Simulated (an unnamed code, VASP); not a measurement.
MgO: VASP beside the unnamed code

```
CELL_PARAMETERS angstrom
-3.45178 0.00000 0.00000
-1.72589 -2.98933 0.00000
-2.49296 -2.32504 12.41895
ATOMIC_POSITIONS crystal
Mg 0.63888 0.60184 0.08335
Mg 0.52777 0.34258 0.41668
Mg 0.41666 0.08332 0.75002
Mg 0.02777 0.62036 0.91668
Mg 0.24999 0.13888 0.25002
Mg 0.13888 0.87962 0.58335
O 0.36111 0.95369 0.91668
O 0.58333 0.47221 0.25002
O 0.47222 0.21295 0.58335
O 0.30555 0.26851 0.08335
O 0.19444 0.00925 0.41668
O 0.08333 0.74999 0.75002
```

Alike in both runs: task single point; functional LDA; k mesh 8 × 8 × 2; occupations gaussian, width 0.05 eV; no spin polarisation.

```csv
,VASP,unnamed code
version,VASP 6.6.1,unnamed code
potentials or method,"VASP PAW LDA potentials, release 64 (Mg, O), cutoff 520 eV","scalar-relativistic, plane waves, PAW"
valence electrons in the cell,48,96
```

```csv
,VASP,unnamed code,unnamed code less VASP
gap on the k mesh at the Fermi level (eV),3.06,3.08,+0.015
least direct gap on the mesh (eV),3.06,3.08,+0.015
pressure (GPa),-1.6,0.2,+1.78
"traceless stress, the component that is largest in VASP (GPa)",5.33,5.22,-0.114
rms of the force components (eV/Å),0.667,0.649,-0.0179
```

LDA's correlation is that of Perdew and Zunger in VASP and of Perdew and Wang (1992) in the unnamed code. Atom by atom the forces differ by 0.019 eV/Å (rms over components). VASP's potentials hold 48 valence electrons a cell and the unnamed code's 96, so a difference there can come from the potentials and not from the codes.

Run times:

|  | VASP | unnamed code |
| --- | --- | --- |
| wall time | not given | 35 s |
| run on | 1 core | 2 threads |
| processor | Intel Xeon 6975P-C (Granite Rapids) | Intel Xeon at 2.5 GHz (Skylake/Cascade Lake) |
| launch command | `mpirun -np 1 vasp_std > vasp.out` | `dft run input.yaml --threads 2 --pin off --max-ram 4096MiB --backend cpu --events-out ev --progress --plain --runs-dir out` |

Each time is that of a single run on a host shared with other jobs, which can slow it. A time includes anything else that the run computed. The unnamed code was a development build. These times show the scale of the cost.
